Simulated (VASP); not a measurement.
# ScRu3 in VASP: notebook

The runs below take ScRu3 through relaxation of the atoms, single point, with PBE.

All numbers are computed with VASP 6.6.1; they aren't measurements. Logs are shortened: lines on timing, memory, paths and dates and some standing lists are left out, and cuts for length are marked.

## (1) The cell of the first run

Symmetry: P4/mmm, No. 123, tetragonal system. The conventional cell has a = 3.899 Å, b = 3.899 Å, c = 3.938 Å, α = 90.00°, β = 90.00°, γ = 90.00°. Within 3.6 Å of Ru (site symmetry 4/mmm) lie 4 Sc at 2.76 Å and 8 Ru at 2.77 Å. Ru (site symmetry mmm) has 8 Ru at 2.76 to 2.77 Å and 4 Sc at 2.77 Å within 3.6 Å. Sc (site symmetry 4/mmm) has 12 Ru at 2.76 to 2.77 Å within 3.6 Å.

## (2) Relaxation of the atoms, PBE

The input, INCAR:

```
  PREC = Accurate
  ENCUT = 520
  EDIFF = 1E-6
  ISMEAR = -1
  SIGMA = 0.05
  LREAL = False
  LASPH = True
  NELM = 60
  ALGO = Normal
  ISIF = 2
  LWAVE = False
  LCHARG = False
  GGA = PE
  IBRION = 2
  NSW = 60
  EDIFFG = -0.01
```

The input, KPOINTS:

```
Automatic mesh
0
Gamma
  6 6 6
```

The input, POSCAR:

```
ScRu3
1.0
    3.8990526300      0.0000000000      0.0000000000
    0.0000000000      3.8990526300      0.0000000000
    0.0000000000      0.0000000000      3.9384370000
Ru Sc
3 1
Direct
    0.5000000000      0.5000000000      0.0000000000
    0.5000000000      0.0000000000      0.5000000000
    0.0000000000      0.5000000000      0.5000000000
    0.0000000000      0.0000000000      0.0000000000
```

Potentials or basis: VASP PAW PBE potentials, release 64 (Ru_pv, Sc_sv).

Started as:

```
$ cat potpaw_PBE.64/Ru_pv/POTCAR potpaw_PBE.64/Sc_sv/POTCAR > POTCAR
$ mpirun -np 1 vasp_std > vasp.out
```

OUTCAR:

```text
PREC = Accurate
   ENCUT = 520
   EDIFF = 1E-6
   ISMEAR = -1
   LREAL = False
   LASPH = True
   NELM = 60
   ISIF = 2
   GGA = PE
   IBRION = 2
   NSW = 60
   EDIFFG = -0.01

 ion  position               nearest neighbor table
   1  0.500  0.500  0.000-   4 2.76   4 2.76   4 2.76   4 2.76   3 2.77   2 2.77   3 2.77   2 2.77
                             3 2.77   2 2.77   3 2.77   2 2.77
   2  0.500  0.000  0.500-   3 2.76   3 2.76   3 2.76   3 2.76   4 2.77   1 2.77   1 2.77   1 2.77
                             4 2.77   4 2.77   4 2.77   1 2.77
   3  0.000  0.500  0.500-   2 2.76   2 2.76   2 2.76   2 2.76   4 2.77   1 2.77   4 2.77   4 2.77
                             1 2.77   4 2.77   1 2.77   1 2.77
   4  0.000  0.000  0.000-   1 2.76   1 2.76   1 2.76   1 2.76   3 2.77   2 2.77   3 2.77   3 2.77
                             3 2.77   2 2.77   2 2.77   2 2.77

  LATTYP: Found a simple tetragonal cell.
 ALAT       =     3.8990526300
 C/A-ratio  =     1.0101010101

  Lattice vectors:

 A1 = (   3.8990526300,   0.0000000000,   0.0000000000)
 A2 = (   0.0000000000,   3.8990526300,   0.0000000000)
 A3 = (   0.0000000000,   0.0000000000,   3.9384370000)

Analysis of symmetry for initial positions (statically):
=====================================================================
 Subroutine PRICEL returns:
 Original cell was already a primitive cell.

 Routine SETGRP: Setting up the symmetry group for a
 simple tetragonal supercell.

 Subroutine GETGRP returns: Found 16 space group operations
 (whereof 16 operations were pure point group operations)
 out of a pool of 16 trial point group operations.

The static configuration has the point symmetry D_4h.

Analysis of symmetry for dynamics (positions and initial velocities):
=====================================================================
 Subroutine PRICEL returns:
 Original cell was already a primitive cell.

 Routine SETGRP: Setting up the symmetry group for a
 simple tetragonal supercell.

 Subroutine GETGRP returns: Found 16 space group operations
 (whereof 16 operations were pure point group operations)
 out of a pool of 16 trial point group operations.

The dynamic configuration has the point symmetry D_4h.

 Subroutine INISYM returns: Found 16 space group operations
 (whereof 16 operations are pure point group operations),
 and found     1 'primitive' translations

[... 99 lines left out ...]
   LREAL  =      F    real-space projection
   EDIFFG = -.1E-01   stopping-criterion for IOM
   NSW    =     60    number of steps for IOM
   IBRION =      2    ionic relax: 0-MD 1-quasi-New 2-CG
   NFREE  =      1    steps in history (QN), initial steepest desc. (CG)
   ISIF   =      2    stress and relaxation
   ISYM   =      2    0-nonsym 1-usesym 2-fastsym
   POTIM  = 0.5000    time-step for ionic-motion
   TEBEG  =    0.0;   TEEND  =   0.0 temperature during run
   PSTRESS=    0.0 pullay stress
   NELECT =      53.0000    total number of electrons
   NUPDOWN=      -1.0000    fix difference up-down
   EMIN   =  10.00;   EMAX   =-10.00  energy-range for DOS
   EFERMI =   0.00;   METHOD = LEGACY
   ISMEAR =    -1;   SIGMA  =   0.05  broadening in eV -4-tet -1-fermi 0-gaus
   EFERMI_NEDOS =   21; number of points for ismear=-14 and -15
   IALGO  =     38    algorithm
   IMIX   =      4    mixing-type and parameters
     AMIX     =   0.40;   BMIX     =  1.00
     AMIX_MAG =   1.60;   BMIX_MAG =  1.00
  volume/ion in A,a.u.               =      14.97       101.01
  Fermi-wavevector in a.u.,A,eV,Ry     =   1.571880  2.970423 33.617372  2.470807
  Thomas-Fermi vector in A             =   2.673398
   LORBIT       =      0    0 simple, 1 ext, 2 COOP (PROOUT), +10 PAW based schemes
   GGA     = PE    functional components
   LHFCALC =     F    Hartree Fock is set to
   AEXX    =    0.0000 exact exchange contribution
   IVDW    =     0    specifies the selected vdW correction
   LEPSILON=     F    determine dielectric tensor
   LRPA    =     F    only Hartree local field effects (RPA)
 conjugate gradient relaxation of ions
 non-spin polarized calculation
  energy-cutoff  :      520.00
  volume of cell :       59.87
 maximum number of plane-waves:      1636
 NGX is ok and might be reduce to    30

 number of electron      52.9999976 magnetization

 Free energy of the ion-electron system (eV)
  ---------------------------------------------------
  ext. energy  EPLUGINS =         0.00000000
  ---------------------------------------------------
  free energy    TOTEN  =       -34.05583637 eV

  energy without entropy =      -34.01783745  energy(sigma->0) =      -34.03683691

 E-fermi :   9.8199     XC(G=0): -13.1298

 val. band max:        9.8025787571   @ k =   0.5000   0.1667   0.5000
 cond. band min:       9.8537287969   @ k =   0.5000   0.5000   0.1667
 fundamental gap:      0.0511500398
 Fermi energy:         9.8198532573

 k-point     1 :       0.0000    0.0000    0.0000
  band No.  band energies     occupation
      1     -38.2623      2.00000
      2     -32.6920      2.00000
      3     -32.6920      2.00000
      4     -32.6889      2.00000
      5     -32.3072      2.00000
      6     -32.3011      2.00000
[... 805 lines left out ...]
     30      10.4141      0.00001
     31      13.0439      0.00000

 [... further k-points ...]

------------------------ aborting loop because EDIFF is reached ----------------------------------------

  FORCE on cell =-STRESS in cart. coord.  units (eV):
  Direction    XX          YY          ZZ          XY          YZ          ZX
  --------------------------------------------------------------------------------------
  -------------------------------------------------------------------------------------
  Total        1.0052832      1.0052832      0.5128889      0.0000000     -0.0000000      0.0000000
  in kB       26.9002861     26.9002861     13.7243499      0.0000000     -0.0000000      0.0000000
  external PRESSURE =      22.5083073 kB  Pullay stress =       0.0000000 kB

 VOLUME and BASIS-vectors are now :
 -----------------------------------------------------------------------------
  energy-cutoff  :      520.00
  volume of cell :       59.87
      direct lattice vectors                 reciprocal lattice vectors
     3.899052630  0.000000000  0.000000000     0.256472558  0.000000000  0.000000000
     0.000000000  3.899052630  0.000000000     0.000000000  0.256472558  0.000000000
     0.000000000  0.000000000  3.938437000     0.000000000  0.000000000  0.253907832

 POSITION                                       TOTAL-FORCE (eV/Angst)
 -----------------------------------------------------------------------------------
      1.94953      1.94953      0.00000         0.000000      0.000000      0.000000
      1.94953      0.00000      1.96922         0.000000      0.000000      0.000000
      0.00000      1.94953      1.96922         0.000000      0.000000      0.000000
      0.00000      0.00000      0.00000         0.000000      0.000000      0.000000
 -----------------------------------------------------------------------------------
    total drift:                                0.000000      0.000000     -0.000000

  FREE ENERGIE OF THE ION-ELECTRON SYSTEM (eV)
  ---------------------------------------------------
  free  energy   TOTEN  =       -34.0558363678 eV

  energy  without entropy=      -34.0178374469  energy(sigma->0) =      -34.03683691

 reached required accuracy - stopping structural energy minimisation
```

CONTCAR:

```text
ScRu3
   1.00000000000000
     3.8990526299999999    0.0000000000000000    0.0000000000000000
     0.0000000000000000    3.8990526299999999    0.0000000000000000
     0.0000000000000000    0.0000000000000000    3.9384370000000000
  Ru              Sc
     3     1
Direct
     0.5000000000000000    0.5000000000000000    0.0000000000000000
     0.5000000000000000    0.0000000000000000    0.5000000000000000
     0.0000000000000000    0.5000000000000000    0.5000000000000000
     0.0000000000000000    0.0000000000000000    0.0000000000000000

  0.00000000E+00  0.00000000E+00  0.00000000E+00
  0.00000000E+00  0.00000000E+00  0.00000000E+00
  0.00000000E+00  0.00000000E+00  0.00000000E+00
  0.00000000E+00  0.00000000E+00  0.00000000E+00
```

Run time: 1.8 min. Hardware: 1 thread of Intel Xeon (Emerald Rapids), shared host; peak memory 0.21 GiB.

Results:

```yaml
Free_energy: -34.0558 eV
Pressure_after_relaxing: 2.3 GPa
Band_gap_on_the_k_mesh: zero (an odd number of electrons rules out a gap without spin polarisation)
```

Final structure:
```cif
data_structure
_symmetry_space_group_name_H-M 'P 1'
_symmetry_Int_Tables_number 1
_cell_length_a 3.8991
_cell_length_b 3.8991
_cell_length_c 3.9384
_cell_angle_alpha 90.000
_cell_angle_beta 90.000
_cell_angle_gamma 90.000
_cell_volume 59.87
loop_
_atom_site_label
_atom_site_type_symbol
_atom_site_fract_x
_atom_site_fract_y
_atom_site_fract_z
_atom_site_occupancy
Ru1 Ru 0.50000 0.50000 0.00000 1
Ru2 Ru 0.50000 0.00000 0.50000 1
Ru3 Ru 0.00000 0.50000 0.50000 1
Sc1 Sc 0.00000 0.00000 0.00000 1
```

Levels at points of the mesh, in eV from the Fermi level:
```csv
k point,band 23,band 24,band 25,band 26,band 27,band 28,band 29,band 30,band 31
"(0.00, 0.00, 0.00)",-1.07,0.66,0.76,1.87,2.31,2.31,2.39,3.89,4.09
"(0.50, 0.00, 0.00)",-1.96,-0.79,-0.55,-0.20,-0.18,-0.06,0.97,2.31,2.71
"(0.50, 0.50, 0.00)",-1.99,-1.49,-0.72,-0.71,-0.71,-0.10,0.16,0.24,3.28
"(0.00, 0.00, 0.50)",-1.96,-0.90,-0.62,-0.15,-0.15,-0.09,1.02,2.39,2.77
"(0.50, 0.00, 0.50)",-1.94,-1.51,-0.75,-0.74,-0.73,-0.11,0.13,0.21,3.26
"(0.50, 0.50, 0.50)",-1.21,-0.55,-0.45,1.10,1.68,1.69,1.69,1.87,1.91
```

## (3) Single point, PBE

This run uses another cell than the first one, of 15.27 Å³/atom.

The input, INCAR:

```
SYSTEM = ScRu3
PREC = Accurate ; ENCUT = 520
EDIFF = 1E-7 ; ISMEAR = -1
SIGMA = 0.05 ; LREAL = .FALSE.
LASPH = .TRUE. ; NELM = 100
ALGO = Normal ; ISIF = 2
LWAVE = .FALSE. ; LCHARG = .TRUE.
GGA = PE ; LELF = .TRUE.
LVHAR = .TRUE. ; NBANDS = 34
```

The input, KPOINTS:

```
regular mesh
0
G
  6 6 6
  0 0 0
```

Changes to POSCAR since step 2:

```diff
@@ -2,4 +2,4 @@
 1.0
-    3.8990526300      0.0000000000      0.0000000000
-    0.0000000000      3.8990526300      0.0000000000
+    3.9384370000      0.0000000000      0.0000000000
+    0.0000000000      3.9384370000      0.0000000000
     0.0000000000      0.0000000000      3.9384370000
```

Potentials or basis: VASP PAW PBE potentials, release 64 (Ru_pv, Sc_sv).

Started as:

```
$ cat potpaw_PBE.64/Ru_pv/POTCAR potpaw_PBE.64/Sc_sv/POTCAR > POTCAR
$ mpirun -np 1 vasp_std > vasp.out
```

Wall time 73 s (1 thread of Intel Xeon Platinum 8375C at 2.90GHz (Ice Lake), shared host); peak memory 0.18 GiB.

The run converged. Its results:

```yaml
Free_energy: -34.0595 eV
Pressure: -1.9 GPa
Band_gap_on_the_k_mesh: zero (an odd number of electrons rules out a gap without spin polarisation)
```

Levels at points of the mesh, in eV from the Fermi level:
```csv
k point,band 23,band 24,band 25,band 26,band 27,band 28,band 29,band 30,band 31,band 32
"(0.00, 0.00, 0.00)",-1.06,0.69,0.69,1.81,2.26,2.26,2.26,3.93,3.93,3.93
"(0.50, 0.00, 0.00)",-1.92,-0.82,-0.56,-0.18,-0.18,-0.06,0.95,2.26,2.69,2.69
"(0.50, 0.50, 0.00)",-1.91,-1.46,-0.71,-0.70,-0.70,-0.09,0.14,0.21,3.21,3.21
"(0.50, 0.50, 0.50)",-1.18,-0.48,-0.48,1.09,1.63,1.63,1.63,1.84,1.84,1.84
```

The gap in the log of VASP goes by the Fermi energy; the results here count the filled bands.